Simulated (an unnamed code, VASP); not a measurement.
One calculation of BeH2, two programs

```
Be H
1.0
     2.92036    0.00000    0.00000
     0.00000    2.92036    0.00000
     0.00000    0.00000    3.12885
Be H
1 2
Cartesian
  0.0000 0.0000 1.5644
  0.0000 1.4602 1.5644
  1.4602 0.0000 1.5644
```

Alike in both runs: task relaxation of cell and atoms; functional PBE; k mesh 16 × 16 × 14; occupations gaussian, width 0.1 eV; no spin polarisation.

|  | VASP | unnamed code |
| --- | --- | --- |
| version | VASP 6.6.1 | unnamed code |
| potentials or method | VASP PAW PBE potentials, release 64 (Be, H), cutoff 600 eV | scalar-relativistic, plane waves, PAW |
| valence electrons in the cell | 4 | 4 |

The unnamed code gave:

| Item | Value |
| --- | --- |
| gap on the k mesh at the Fermi level, each at its own relaxed structure (eV) | none |
| relaxed volume (Å³/atom) | 8.90 |
| relaxed cell length with the largest relative difference (Å) | 3.108 |

Problem. Estimate VASP's values.

Solution. gap on the k mesh at the Fermi level, each at its own relaxed structure (eV): none; relaxed volume (Å³/atom): 8.97; relaxed cell length with the largest relative difference (Å): 3.126.

A gap of «none» marks a metal or a gap that the smearing closes.

How long it took:

|  | VASP | unnamed code |
| --- | --- | --- |
| wall time | not given | 28 s |
| run on | 1 core | 1 thread |
| processor | Intel Xeon Platinum 8175M (Skylake/Cascade Lake) | Arm Neoverse N1 |
| launch command | `mpirun -np 1 vasp_std > vasp.out` | `dft run input.yaml --threads 1 --pin off --max-ram 2048MiB --backend cpu --events-out ev --progress --plain --runs-dir out` |

Each time is that of a single run on a shared host, so it is rough. The unnamed code's time covers its whole relaxation, of 4 steps. The unnamed code was a development build. These times show the scale of the cost.
